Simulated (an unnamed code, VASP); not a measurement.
**GeSeO: VASP beside the unnamed code**

Contents of INCAR:

```
ALGO = Normal
DIPOL = 0.5 0.5 0.312
EDIFF = 1E-7
ENCUT = 520
GGA = PE
IDIPOL = 3
ISIF = 2
ISMEAR = -1
LASPH = T
LCHARG = T
LDIPOL = T
LELF = T
LREAL = F
LVACPOTAV = T
LVHAR = T
LWAVE = F
NBANDS = 20
NELM = 100
PREC = Accurate
SIGMA = 0.02
```

File KPOINTS:

```
k-points
0
Gamma
  12 12 1
```

Contents of POSCAR:

```
GeSeO
1.0
    3.2470622747      0.0000000000      0.0000000000
   -1.6235311373      2.8120384176      0.0000000000
    0.0000000000      0.0000000000     28.8412363048
Ge O Se
1 1 1
Direct
    0.0000000000      0.0000000000      0.3205329499
    0.3333333333      0.6666666667      0.3506166888
    0.6666666667      0.3333333333      0.2650099528
```

Input for the unnamed code:

```yaml
crystal:
  lattice:
    - [3.2470622747, 0.0, 0.0]
    - [-1.6235311373, 2.8120384176, 0.0]
    - [0.0, 0.0, 28.8412363048]
  atoms:
    - { symbol: Ge, position: [0.0, 0.0, 0.3205329499] }
    - { symbol: O, position: [0.3333333333, 0.6666666667, 0.3506166888] }
    - { symbol: Se, position: [0.6666666667, 0.3333333333, 0.2650099528] }
  periodic: [true, true, false]
kpoints:
  mp_grid: { grid: [12, 12, 1] }
  band_path:
    path: [[0.0, 0.0, 0.0], [0.5, 0.0, 0.0], [0.3333333333, 0.3333333333, 0.0]]
    npoints: 1
hamiltonian:
  xc: pbe
scf:
  occupations: { method: fermi_dirac, width: 0.02 }
  n_extra_bands: 4
output:
  forces: true
  stress: true
  eigenvalues: true
```

Alike in both runs: task single point; functional PBE; k mesh 12 × 12 × 1; occupations fermi-dirac, width 0.02 eV; no spin polarisation.

|  | VASP | unnamed code |
| --- | --- | --- |
| version | VASP 6.6.1 | unnamed code |
| potentials or method | VASP PAW PBE potentials, release 64 (Ge_d, O, Se) | plane waves, PAW |
| plane-wave cutoff (eV) | 520 | 420 |
| valence electrons in the cell | 26 | 36 |

```tsv
	VASP	unnamed code	unnamed code less VASP
rms of the force components (eV/Å)	0.236	0.222	-0.0137
```

Atom by atom the forces differ by 0.014 eV/Å (rms over components). VASP's potentials hold 26 valence electrons a cell and the unnamed code's 36, so a difference there can come from the potentials and not from the codes.

Time and hardware:

- unnamed code: 6.1 s of wall time on 2 threads of an Arm Neoverse V2, started by `dft run input.yaml --threads 2 --pin off --max-ram 2764MiB --backend cpu --events-out ev --progress --plain --runs-dir out`.

Each time is that of a single run on a host shared with other jobs, which can slow it. A time includes anything else that the run computed. The unnamed code was a development build. These times show the scale of the cost.
